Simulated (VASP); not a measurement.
# MoS2 in VASP: single point with PBE+D3(BJ)

Aim: the single point of MoS2 with PBE+D3(BJ).

All numbers are computed with VASP 6.6.1; they aren't measurements. Logs are shortened: lines on timing, memory, paths and dates and some standing lists are left out, and cuts for length are marked.

## 1. The cell of the first run

The cell holds a slab with vacuum, 3 atoms: a = 3.135 Å, b = 3.135 Å, c = 18.719 Å, α = 90.00°, β = 90.00°, γ = 120.00°.

## 2. Single point, PBE+D3(BJ)

Contents of INCAR:

```
ALGO = Normal
DIPOL = 0.5 0.5 0.300
EDIFF = 1E-6
ENCUT = 400
GGA = PE
GGA_COMPAT = False
IDIPOL = 3
ISIF = 2
ISMEAR = 0
ISYM = 0
IVDW = 12
LASPH = True
LCHARG = True
LDIPOL = True
LELF = True
LREAL = False
LVACPOTAV = True
LVHAR = True
LWAVE = False
NBANDS = 20
NELM = 120
NELMDL = -8
PREC = Accurate
SIGMA = 0.1
```

Contents of KPOINTS:

```
k-points
0
Gamma
  9 9 1
```

Contents of POSCAR:

```
MoS2
1.0
    3.1348195697      0.0000000000      0.0000000000
   -1.5674097849      2.7148333837      0.0000000000
    0.0000000000      0.0000000000     18.7189726581
Mo S
1 2
Direct
    0.0000000000      0.0000000000      0.2996684931
    0.3333333333      0.6666666667      0.3856500455
    0.6666666667      0.3333333333      0.2136869407
```

Potentials or basis: VASP PAW PBE potentials, release 64 (Mo_sv, S).

Started as:

```
cat potpaw_PBE.64/Mo_sv/POTCAR potpaw_PBE.64/S/POTCAR > POTCAR
mpirun -np 1 vasp_std > vasp.out
```

OUTCAR:

```text
EDIFF = 1E-6
   ENCUT = 400
   GGA = PE
   ISIF = 2
   ISMEAR = 0
   ISYM = 0
   IVDW = 12
   LASPH = True
   LREAL = False
   NELM = 120
   NELMDL = -8
   PREC = Accurate
 IVDW          = 12

 ion  position               nearest neighbor table
   1  0.000  0.000  0.300-   2 2.42   3 2.42   3 2.42   2 2.42   3 2.42   2 2.42
   2  0.333  0.667  0.386-   1 2.42   1 2.42   1 2.42
   3  0.667  0.333  0.214-   1 2.42   1 2.42   1 2.42

IMPORTANT INFORMATION: All symmetrisations will be switched off!
NOSYMM: (Re-)initialisation of all symmetry stuff for point group C_1.

----------------------------------------------------------------------------------------

                                     Primitive cell

  volume of cell :     159.3081

  direct lattice vectors                    reciprocal lattice vectors
     3.134819570  0.000000000  0.000000000     0.318997626  0.184173365  0.000000000
    -1.567409785  2.714833384  0.000000000     0.000000000  0.368346730  0.000000000
     0.000000000  0.000000000 18.718972658     0.000000000  0.000000000  0.053421735

  length of vectors
     3.134819570  3.134819570 18.718972658     0.368346730  0.368346730  0.053421735

  position of ions in fractional coordinates (direct lattice)
     0.000000000  0.000000000  0.299668493
     0.333333333  0.666666667  0.385650046
     0.666666667  0.333333333  0.213686941

  ion indices of the primitive-cell ions
   primitive index   ion index
                 1           1
                 2           2
                 3           3

----------------------------------------------------------------------------------------

 KPOINTS: k-points

Automatic generation of k-mesh.
 Grid dimensions read from file:
 generate k-points for:    9    9    1

 Generating k-lattice:

  Cartesian coordinates                     Fractional coordinates (reciprocal lattice)
     0.035444181  0.020463707  0.000000000     0.111111111 -0.000000000  0.000000000
     0.000000000  0.040927414  0.000000000     0.000000000  0.111111111  0.000000000
     0.000000000  0.000000000  0.053421735     0.000000000  0.000000000  1.000000000

  Length of vectors
     0.040927414  0.040927414  0.053421735

  Shift w.r.t. Gamma in fractional coordinates (k-lattice)
     0.000000000  0.000000000  0.000000000

 Subroutine IBZKPT returns following result:
 ===========================================

 Found     41 irreducible k-points:

 Following reciprocal coordinates:
            Coordinates               Weight
  0.000000  0.000000  0.000000      1.000000
  0.111111  0.000000  0.000000      2.000000
  0.000000  0.111111  0.000000      2.000000
 -0.111111  0.111111  0.000000      2.000000
  0.222222  0.000000  0.000000      2.000000
  0.000000  0.222222  0.000000      2.000000
[... 16 lines left out ...]
  0.333333  0.111111  0.000000      2.000000
 -0.111111  0.444444  0.000000      2.000000
 [... further k-points ...]
   k-points           NKPTS =     41   k-points in BZ     NKDIM =     41   number of bands    NBANDS=     20
   number of dos      NEDOS =    301   number of ions     NIONS =      3
   total plane-waves  NPLWV =  50400
   dimension x,y,z NGX =    20 NGY =   20 NGZ =  126
   dimension x,y,z NGXF=    40 NGYF=   40 NGZF=  252
   ions per type =               1   2
   NGX,Y,Z   is equivalent  to a cutoff of  10.61, 10.61, 11.19 a.u.
   NGXF,Y,Z  is equivalent  to a cutoff of  21.21, 21.21, 22.38 a.u.
 SYSTEM =  unknown system
   PREC   = accura    normal or accurate (medium, high low for compatibility)
   ISTART =      0    job   : 0-new  1-cont  2-samecut
   ICHARG =      2    charge: 1-file 2-atom 10-const
   ISPIN  =      1    spin polarized calculation?
   LNONCOLLINEAR =      F non collinear calculations
   LSORBIT =      F    spin-orbit coupling
   LASPH  =      T    aspherical Exc in radial PAW
   ENCUT  =  400.0 eV  29.40 Ry    5.42 a.u.   5.11  5.11 30.53*2*pi/ulx,y,z
   NELM   =    120;   NELMIN=  2; NELMDL= -8     # of ELM steps
   EDIFF  = 0.1E-05   stopping-criterion for ELM
   LREAL  =      F    real-space projection
   EDIFFG = 0.1E-04   stopping-criterion for IOM
   NSW    =      0    number of steps for IOM
   IBRION =     -1    ionic relax: 0-MD 1-quasi-New 2-CG
   NFREE  =      0    steps in history (QN), initial steepest desc. (CG)
   ISIF   =      2    stress and relaxation
   ISYM   =      0    0-nonsym 1-usesym 2-fastsym
   POTIM  = 0.5000    time-step for ionic-motion
   TEBEG  =    0.0;   TEEND  =   0.0 temperature during run
   PSTRESS=    0.0 pullay stress
   NELECT =      26.0000    total number of electrons
   NUPDOWN=      -1.0000    fix difference up-down
   EMIN   =  10.00;   EMAX   =-10.00  energy-range for DOS
   EFERMI =   0.00;   METHOD = LEGACY
   ISMEAR =     0;   SIGMA  =   0.10  broadening in eV -4-tet -1-fermi 0-gaus
   EFERMI_NEDOS =   21; number of points for ismear=-14 and -15
   IALGO  =     38    algorithm
   IMIX   =      4    mixing-type and parameters
     AMIX     =   0.40;   BMIX     =  1.00
     AMIX_MAG =   1.60;   BMIX_MAG =  1.00
  volume/ion in A,a.u.               =      53.10       358.35
  Fermi-wavevector in a.u.,A,eV,Ry     =   0.894650  1.690644 10.890094  0.800399
  Thomas-Fermi vector in A             =   2.016882
   LORBIT       =      0    0 simple, 1 ext, 2 COOP (PROOUT), +10 PAW based schemes
   GGA     = PE    functional components
   LHFCALC =     F    Hartree Fock is set to
   AEXX    =    0.0000 exact exchange contribution
   IVDW    =    12    specifies the selected vdW correction
   LEPSILON=     F    determine dielectric tensor
   LRPA    =     F    only Hartree local field effects (RPA)
 non-spin polarized calculation
 Gauss-broadening in eV      SIGMA  =   0.10
  energy-cutoff  :      400.00
  volume of cell :      159.31
 maximum number of plane-waves:      2921
   NGX = 11   NGY = 11   NGZ = 61

 dipolmoment           0.000000      0.000000     -0.000002 electrons x Angstroem

 number of electron      26.0000003 magnetization

 dipolmoment           0.000000      0.000000      0.000001 electrons x Angstroem

 Free energy of the ion-electron system (eV)
  ---------------------------------------------------
  ext. energy  EPLUGINS =         0.00000000
  ---------------------------------------------------
  free energy    TOTEN  =       -21.00124324 eV

  energy without entropy =      -20.99667021  energy(sigma->0) =      -20.99895673

 E-fermi :  -0.8323     XC(G=0):  -4.1790

 val. band max:       -1.0175311248   @ k =   0.2222   0.2222   0.0000
 cond. band min:      -0.8101209201   @ k =   0.0000   0.0000   0.0000
 fundamental gap:      0.2074102047
 Fermi energy:        -0.8322872474

 k-point     1 :       0.0000    0.0000    0.0000
  band No.  band energies     occupation
      1     -62.5148      2.00000
      2     -36.5931      2.00000
      3     -36.4634      2.00000
      4     -36.4634      2.00000
      5     -15.7244      2.00000
      6     -14.6153      2.00000
[... 12 lines left out ...]
     19       3.8906      0.00000
     20       4.8295      0.00000

 k-point     2 :       0.1111    0.0000    0.0000
  band No.  band energies     occupation
      1     -62.5095      2.00000
      2     -36.5830      2.00000
      3     -36.5139      2.00000
      4     -36.4748      2.00000
      5     -15.5244      2.00000
      6     -14.5412      2.00000
[... 12 lines left out ...]
     19       4.1785      0.00000
     20       5.1056      0.00000

 k-point     3 :       0.0000    0.1111    0.0000
  band No.  band energies     occupation
      1     -62.5095      2.00000
      2     -36.5830      2.00000
      3     -36.5139      2.00000
      4     -36.4748      2.00000
      5     -15.5244      2.00000
      6     -14.5412      2.00000
[... 12 lines left out ...]
     19       4.1785      0.00000
     20       5.1056      0.00000

 k-point     4 :      -0.1111    0.1111    0.0000
  band No.  band energies     occupation
      1     -62.5095      2.00000
      2     -36.5830      2.00000
      3     -36.5139      2.00000
      4     -36.4748      2.00000
      5     -15.5244      2.00000
      6     -14.5412      2.00000
[... 12 lines left out ...]
     19       4.1785      0.00000
     20       5.1056      0.00000

 k-point     5 :       0.2222    0.0000    0.0000
  band No.  band energies     occupation
      1     -62.4961      2.00000
      2     -36.6413      2.00000
      3     -36.5576      2.00000
      4     -36.5041      2.00000
      5     -14.9791      2.00000
      6     -14.3357      2.00000
[... 12 lines left out ...]
     19       4.9734      0.00000
     20       5.8313      0.00000
[... 353 lines left out ...]
      6     -14.1527      2.00000
[... 12 lines left out ...]
     19       5.6886      0.00000
     20       6.4938      0.00000

 k-point    22 :       0.3333   -0.1111    0.0000
  band No.  band energies     occupation
      1     -62.4859      2.00000
      2     -36.7220      2.00000
      3     -36.5439      2.00000
      4     -36.5360      2.00000
      5     -14.5142      2.00000
      6     -14.1527      2.00000
[... 12 lines left out ...]
     19       5.6886      0.00000
     20       6.4938      0.00000

 k-point    23 :       0.3333    0.1111    0.0000
  band No.  band energies     occupation
      1     -62.4732      2.00000
      2     -36.8283      2.00000
      3     -36.5790      2.00000
      4     -36.5142      2.00000
      5     -14.0759      2.00000
      6     -13.6508      2.00000
[... 12 lines left out ...]
     19       5.9368      0.00000
     20       6.6955      0.00000

 k-point    24 :      -0.1111    0.4444    0.0000
  band No.  band energies     occupation
      1     -62.4732      2.00000
      2     -36.8283      2.00000
      3     -36.5790      2.00000
      4     -36.5142      2.00000
      5     -14.0759      2.00000
      6     -13.6508      2.00000
[... 12 lines left out ...]
     19       5.9368      0.00000
     20       6.6955      0.00000

 [... further k-points ...]

------------------------ aborting loop because EDIFF is reached ----------------------------------------

 Edisp (eV)   -0.96445

 E8    (eV) :    -0.4173

  FORCE on cell =-STRESS in cart. coord.  units (eV):
  Direction    XX          YY          ZZ          XY          YZ          ZX
  --------------------------------------------------------------------------------------
  -------------------------------------------------------------------------------------
  Total      -0.12794    -0.12793    -0.24709     0.00000     0.00000    -0.00000
  in kB      -1.28667    -1.28665    -2.48504     0.00001     0.00000    -0.00000
  external pressure =       -1.69 kB  Pullay stress =        0.00 kB

 VOLUME and BASIS-vectors are now :
 -----------------------------------------------------------------------------
  energy-cutoff  :      400.00
  volume of cell :      159.31
      direct lattice vectors                 reciprocal lattice vectors
     3.134819570  0.000000000  0.000000000     0.318997626  0.184173365  0.000000000
    -1.567409785  2.714833384  0.000000000     0.000000000  0.368346730  0.000000000
     0.000000000  0.000000000 18.718972658     0.000000000  0.000000000  0.053421735

 POSITION                                       TOTAL-FORCE (eV/Angst)
 -----------------------------------------------------------------------------------
      0.00000      0.00000      5.60949        -0.000000      0.000000     -0.000043
     -0.00000      1.80989      7.21897        -0.000001      0.000000     -0.036100
      1.56741      0.90494      4.00000         0.000001     -0.000000      0.036143
 -----------------------------------------------------------------------------------
    total drift:                                0.000000     -0.000000     -0.000091

  FREE ENERGIE OF THE ION-ELECTRON SYSTEM (eV)
  ---------------------------------------------------
  free  energy   TOTEN  =       -21.9656898007 eV

  energy  without entropy=      -21.9611167729  energy(sigma->0) =      -21.96340329

 vacuum level on the upper side and lower side of the slab         4.297         4.297
```

Wall time 2 min (1 thread of Intel Xeon Platinum 8375C at 2.90GHz (Ice Lake), shared host); peak memory 0.25 GiB.

What came out:

- Free energy: -21.9657 eV
- Largest force: 0.036 eV/Å
- Band gap on the k mesh: zero (bands 13 and 14 overlap by 0.48 eV)
- Dispersion energy per atom: -0.321 eV

Forces in eV/Å, atoms in the order of the input:
```
Mo   0.000  0.000  0.000
S    0.000  0.000 -0.036
S    0.000  0.000  0.036
```
